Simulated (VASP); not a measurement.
**ZnClF: single point with LDA**

ZnClF, a slab with vacuum:

```
CELL_PARAMETERS angstrom
3.28697 0.00000 0.00000
-1.64349 2.84660 0.00000
0.00000 0.00000 28.34942
ATOMIC_POSITIONS crystal
Zn 0.00000 0.00000 0.32343
F 0.33333 0.66667 0.35492
Cl 0.66667 0.33333 0.27405
```

```
Program             : VASP 6.6.1
Task                : single point
Functional          : LDA
Potentials or basis : VASP PAW LDA potentials, release 64 (Zn, F, Cl)
Cutoff              : 520 eV
k mesh              : 12 × 12 × 1
Occupations         : fermi-dirac, width 0.02 eV
Spin                : no spin polarisation
```

```json
{
  "Largest force": "0.044 eV/Å",
  "Band gap on the k mesh": "3.33 eV, direct"
}
```

Forces in eV/Å, atoms in the order of the input:
```
Zn   0.000  0.000 -0.009
F    0.000  0.000  0.044
Cl   0.000  0.000 -0.035
```

Levels at points of the mesh, in eV from the valence-band top:
| k point | band 10 | band 11 | band 12 | band 13 | band 14 | band 15 | band 16 | band 17 |
| --- | --- | --- | --- | --- | --- | --- | --- | --- |
| (0.00, 0.00, 0.00) | -2.60 | -2.22 | 0.00 | 0.00 | 3.33 | 6.64 | 7.33 | 7.49 |
| (0.50, 0.00, 0.00) | -3.47 | -2.82 | -1.14 | -0.57 | 5.12 | 7.50 | 9.03 | 9.86 |

Run time: 120 s on 1 thread of Intel(R) Xeon(R) Platinum 8259CL CPU @ 2.50GHz (Skylake/Cascade Lake), with other jobs on the host, peak memory 0.33 GiB.
